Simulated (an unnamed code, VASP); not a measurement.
**One calculation of Na3Zn2N, two programs**

Contents of INCAR:

```
SYSTEM = Na3Zn2N
PREC = Accurate ; ENCUT = 520
EDIFF = 1E-6 ; ISMEAR = 0
SIGMA = 0.1 ; LREAL = .FALSE.
LASPH = .TRUE. ; NELM = 150
ALGO = Normal ; ISIF = 2
LWAVE = .FALSE. ; LCHARG = .FALSE.
ISPIN = 2 ; MAGMOM = 0 0 0 0 0 1
LORBIT = 11 ; GGA = PE
NBANDS = 38
```

File KPOINTS:

```
regular mesh
0
G
  6 6 2
  0 0 0
```

POSCAR

```
Na3Zn2N
1.0
    4.5438854263      0.0000000000      0.0000000000
   -2.2719427131      3.9351202110      0.0000000000
    0.0000000000      0.0000000000      9.5507604766
Na Zn N
3 2 1
Direct
    0.0000000000      0.0000000000      0.5000000000
    0.3333333333      0.6666666667      0.0000000000
    0.6666666667      0.3333333333      0.0000000000
    0.0000000000      0.0000000000      0.7976540803
    0.0000000000      0.0000000000      0.2023459197
    0.0000000000      0.0000000000      0.0000000000
```

Input for the unnamed code:

```yaml
crystal:
  lattice:
    - [4.5438854263, 0.0, 0.0]
    - [-2.2719427131, 3.935120211, 0.0]
    - [0.0, 0.0, 9.5507604766]
  atoms:
    - { symbol: Na, position: [0.0, 0.0, 0.5] }
    - { symbol: Na, position: [0.3333333333, 0.6666666667, 0.0] }
    - { symbol: Na, position: [0.6666666667, 0.3333333333, 0.0] }
    - { symbol: Zn, position: [0.0, 0.0, 0.7976540803] }
    - { symbol: Zn, position: [0.0, 0.0, 0.2023459197] }
    - { symbol: "N", position: [0.0, 0.0, 0.0], spin: 1.0 }
basis:
  ecutwfc: 420
kpoints:
  mp_grid: { grid: [6, 6, 2] }
hamiltonian:
  xc: pbe
scf:
  occupations: { method: gaussian, width: 0.1 }
  lower_state_search: "off"
output:
  forces: true
  stress: true
  eigenvalues: true
  populations: true
magnetization:
  spin_polarized: true
```

Alike in both runs: task single point; functional PBE; k mesh 6 × 6 × 2; occupations gaussian, width 0.1 eV; collinear spin.

```csv
,VASP,unnamed code
version,VASP 6.6.1,unnamed code
potentials or method,"VASP PAW PBE potentials, release 64 (Na_pv, Zn, N)","scalar-relativistic, plane waves, PAW"
plane-wave cutoff (eV),520,420
valence electrons in the cell,50,56
```

|  | VASP | unnamed code | unnamed code less VASP |
| --- | --- | --- | --- |
| gap on the k mesh at the Fermi level (eV) | none | none | - |
| pressure (GPa) | 0.3 | 0.2 | -0.09 |
| traceless stress, the component that is largest in VASP (GPa) | 0.27 | 0.11 | -0.166 |
| rms of the force components (eV/Å) | 0.025 | 0.002 | -0.0232 |
| net moment per atom (μB) | 0.00 | 0.00 | 0.000 |

Atom by atom the forces differ by 0.023 eV/Å (rms over components). A gap of «none» marks a metal or a gap that the smearing closes. VASP's potentials hold 50 valence electrons a cell and the unnamed code's 56, so a difference there can come from the potentials and not from the codes. The unnamed code's warnings: seeded moment not kept.

Cost of the runs:

|  | unnamed code | VASP |
| --- | --- | --- |
| wall time | 22 s | not given |
| run on | 1 thread | 1 core |
| processor | Arm Neoverse V1 | AMD EPYC 7R13 (Zen 3) |
| launch command | `dft run input.yaml --threads 1 --pin off --max-ram 2560MiB --backend cpu --events-out ev --progress --plain --runs-dir out` | `mpirun -np 1 vasp_std > vasp.out` |

Each run was timed once on a shared host, so it is rough. A run may also have computed things that aren't shown. The unnamed code was a development build.
